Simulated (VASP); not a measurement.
HfSiO4, 12 atoms in the cell. It takes space group I4_1/amd (No. 141, tetragonal). The conventional cell has a = 6.582 Å, b = 6.582 Å, c = 5.966 Å, α = 90.00°, β = 90.00°, γ = 90.00°. Within 2.8 Å of Hf (site symmetry -4m2) lie 8 O at 2.11 to 2.25 Å. Si (site symmetry -4m2) has 4 O at 1.63 Å within 2.2 Å. O (site symmetry m) has 1 Si at 1.63 Å and 2 Hf at 2.11 to 2.25 Å within 2.3 Å. 

- Program: VASP 6.6.1
- Task: single point
- Functional: PBEsol
- Potentials or basis: VASP PAW PBE potentials, release 64 (Hf_pv, Si, O)
- Cutoff: 600 eV
- k mesh: 6 × 6 × 6
- Occupations: fermi-dirac, width 0.05 eV
- Spin: no spin polarisation
- Dipole correction: no
- Further INCAR settings: ALGO = Normal; EDIFF = 1e-06; NBANDS = 50

Potentials or basis: VASP PAW PBE potentials, release 64 (Hf_pv, Si, O).

The run is started by

```sh
$ cat potpaw_PBE.64/Hf_pv/POTCAR potpaw_PBE.64/Si/POTCAR potpaw_PBE.64/O/POTCAR > POTCAR
$ mpirun -np 1 vasp_std > vasp.out
```

Hardware: 1 thread of Oxide Virtual Turin-like Processor, with other jobs on the host.

Task: How long does it take, and how much memory?

Result: Run time: 7.4 min on 1 thread of Oxide Virtual Turin-like Processor, with other jobs on the host, peak memory 0.39 GiB. Counts: scf iterations 14, k points 30.
